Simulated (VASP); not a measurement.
System: Si (a cell with a defect).

```
CELL_PARAMETERS angstrom
10.86558 0.00000 0.00000
0.00000 10.86558 0.00000
0.00000 0.00000 10.86558
ATOMIC_POSITIONS crystal
Si 0.00029 0.00029 0.00021
Si 0.99928 0.99956 0.50179
Si 0.99930 0.50180 0.99914
Si 0.99988 0.50000 0.49995
Si 0.50191 0.99955 0.99911
Si 0.49997 0.99998 0.49993
Si 0.50003 0.50003 0.99979
Si 0.12505 0.12520 0.12498
Si 0.12604 0.12592 0.62453
Si 0.12528 0.62499 0.12529
Si 0.12468 0.62573 0.62554
Si 0.62469 0.12573 0.12586
Si 0.62575 0.12467 0.62566
Si 0.62562 0.62572 0.12460
Si 0.60302 0.60186 0.60347
Si 0.25066 0.25068 0.99939
Si 0.25250 0.25257 0.50031
Si 0.25100 0.74935 0.99961
Si 0.25594 0.74538 0.50211
Si 0.74922 0.25094 0.99987
Si 0.74508 0.25640 0.50238
Si 0.75063 0.75077 0.99907
Si 0.74279 0.74273 0.50808
Si 0.37524 0.37517 0.12507
Si 0.38500 0.38481 0.60942
Si 0.37486 0.87323 0.12678
Si 0.37889 0.87294 0.62680
Si 0.87278 0.37505 0.12711
Si 0.87320 0.37876 0.62709
Si 0.87491 0.87518 0.12552
Si 0.87289 0.87295 0.62384
Si 0.25069 0.99988 0.25064
Si 0.25126 0.99974 0.74888
Si 0.25122 0.49990 0.25110
Si 0.25646 0.50259 0.74498
Si 0.74900 0.99964 0.25122
Si 0.75078 0.99906 0.75062
Si 0.74506 0.50248 0.25626
Si 0.74361 0.50797 0.74361
Si 0.37528 0.12555 0.37523
Si 0.37503 0.12723 0.87254
Si 0.38231 0.61034 0.38215
Si 0.37877 0.62715 0.87311
Si 0.87266 0.12721 0.37495
Si 0.87513 0.12555 0.87496
Si 0.87301 0.62705 0.37878
Si 0.87320 0.62430 0.87311
Si 0.99957 0.25071 0.25066
Si 0.99990 0.25103 0.74903
Si 0.99956 0.74928 0.25104
Si 0.99912 0.75082 0.75052
Si 0.50024 0.25226 0.25207
Si 0.50259 0.25642 0.74509
Si 0.50220 0.74544 0.25579
Si 0.50805 0.74298 0.74303
Si 0.12529 0.37521 0.37526
Si 0.12724 0.37507 0.87256
Si 0.12689 0.87314 0.37476
Si 0.12558 0.87521 0.87482
Si 0.60945 0.38431 0.38431
Si 0.62724 0.37871 0.87328
Si 0.62685 0.87289 0.37888
Si 0.62406 0.87301 0.87287
```

Base run:

- Program: VASP 6.6.1
- Functional: LDA
- Potentials or basis: VASP PAW LDA potentials, release 64 (Si)
- Cutoff: 400 eV
- k mesh: 1 × 1 × 1, shifted
- Occupations: fermi-dirac, width 0.05 eV
- Spin: no spin polarisation

Its results: band gap on the k mesh 0.45 eV; pressure -2.8 GPa; largest force 0.464 eV/Å.

**Question.** The run is repeated on the same cell with these changes: functional from LDA to PBE; potentials or basis from VASP PAW LDA potentials, release 64 (Si) to VASP PAW PBE potentials, release 64 (Si). What comes out?

**Answer.** Band gap on the k mesh 0.43 eV; pressure 0.5 GPa; largest force 0.477 eV/Å.

A k mesh can miss the band edges.

Wall-clock times with 63 atoms in the input: PBE single point, 25 min; LDA single point, 28 min. They ran on one MPI rank of virtual AMD Turin. Launch command: `mpirun -np 1 vasp_std > vasp.out`. Each time covers all that its run computed. The hosts were shared, so the times are rough.
